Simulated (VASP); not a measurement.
## MoP: single point with PBE

MoP, a slab with vacuum:

```xyz
8
Lattice="3.1952 0.0000 0.0000 0.0000 3.2410 0.0000 0.0000 0.0000 32.2917" Properties=species:S:1:pos:R:3 pbc="T T T"
P     1.5976    1.6205   11.0000
P     1.5976    0.0000   13.8068
P     1.5976    1.6205   16.6137
P     1.5976    0.0000   19.4205
Mo    0.0000    1.6205   12.8712
Mo    0.0000    0.0000   15.6780
Mo    0.0000    1.6205   18.4849
Mo    0.0000    0.0000   21.2917
```

* Program: VASP 6.6.1
* Task: single point
* Functional: PBE
* Potentials or basis: VASP PAW PBE potentials, release 64 (P, Mo_sv)
* Cutoff: 400 eV
* k mesh: 11 × 11 × 1
* Occupations: gaussian, width 0.1 eV
* Spin: no spin polarisation
* Dipole correction: yes
* Further INCAR settings: ALGO = Normal; EDIFF = 1e-06; NBANDS = 48; NELMDL = -8

- Largest force: 1.925 eV/Å
- Band gap on the k mesh: zero (bands 38 and 39 overlap by 1.18 eV)

Forces in eV/Å, atoms in the order of the input:
```
P    0.000  0.000 -0.105
P    0.000  0.000 -0.117
P    0.000  0.000  0.014
P    0.000  0.000  1.766
Mo   0.000  0.000  0.185
Mo   0.000  0.000 -0.010
Mo   0.000  0.000  0.191
Mo   0.000  0.000 -1.925
```

Levels at points of the mesh, in eV from the Fermi level:
| k point | band 35 | band 36 | band 37 | band 38 | band 39 | band 40 | band 41 | band 42 |
| --- | --- | --- | --- | --- | --- | --- | --- | --- |
| (0.00, 0.00, 0.00) | -0.88 | -0.24 | -0.22 | -0.22 | 0.07 | 0.32 | 0.75 | 1.09 |

Run time: 24 min on 1 thread of Oxide Virtual Turin-like Processor (shared host), peak memory 0.48 GiB.
